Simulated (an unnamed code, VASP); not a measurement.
**Pt in VASP and in the unnamed code**

```xyz
1
Lattice="-1.5842 1.5842 1.5605 1.5842 -1.5842 1.5605 1.5842 1.5842 -1.5605" Properties=species:S:1:pos:R:3 pbc="T T T"
Pt    0.0000    0.0000    0.0000
```

Change from the starting cell: strain +0.000 along x and y, -0.015 along z, atoms carried along.

Alike in both runs: task single point; functional PBEsol; k mesh 22 × 22 × 22; occupations gaussian, width 0.15 eV; no spin polarisation.

|  | VASP | unnamed code |
| --- | --- | --- |
| version | VASP 6.6.1 | unnamed code |
| potentials or method | VASP PAW PBE potentials, release 64 (Pt) | scalar-relativistic, plane waves, PAW |
| plane-wave cutoff (eV) | 520 | 420 |
| valence electrons in the cell | 10 | 18 |

VASP gave:

| Quantity | Value |
| --- | --- |
| gap on the k mesh at the Fermi level (eV) | none |
| pressure (GPa) | -7.9 |
| traceless stress, the component that is largest in VASP (GPa) | -1.07 |

Task: What did the unnamed code give for the same quantities?

Result: gap on the k mesh at the Fermi level (eV): none; pressure (GPa): -7.5; traceless stress, the component that is largest in VASP (GPa): -1.07.

VASP's potentials were made for PBE, not for PBEsol. A gap of «none» marks a metal or a gap that the smearing closes. VASP's potentials hold 10 valence electrons a cell and the unnamed code's 18, so a difference there can come from the potentials and not from the codes.

Spin-orbit coupling is off throughout.

How long it took:

|  | VASP | unnamed code |
| --- | --- | --- |
| wall time | not given | 9.3 s |
| run on | 1 core | 1 thread |
| processor | AMD EPYC 9R45 (Zen 5) | Intel Xeon Platinum 8259CL (Skylake/Cascade Lake) |
| launch command | `mpirun -np 1 vasp_std > vasp.out` | `dft run input.yaml --threads 1 --pin off --max-ram 2560MiB --backend cpu --events-out ev --progress --plain --runs-dir out` |

Each time is that of a single run on a host shared with other jobs, which can slow it. A run may also have computed things that aren't shown. The unnamed code was a development build.
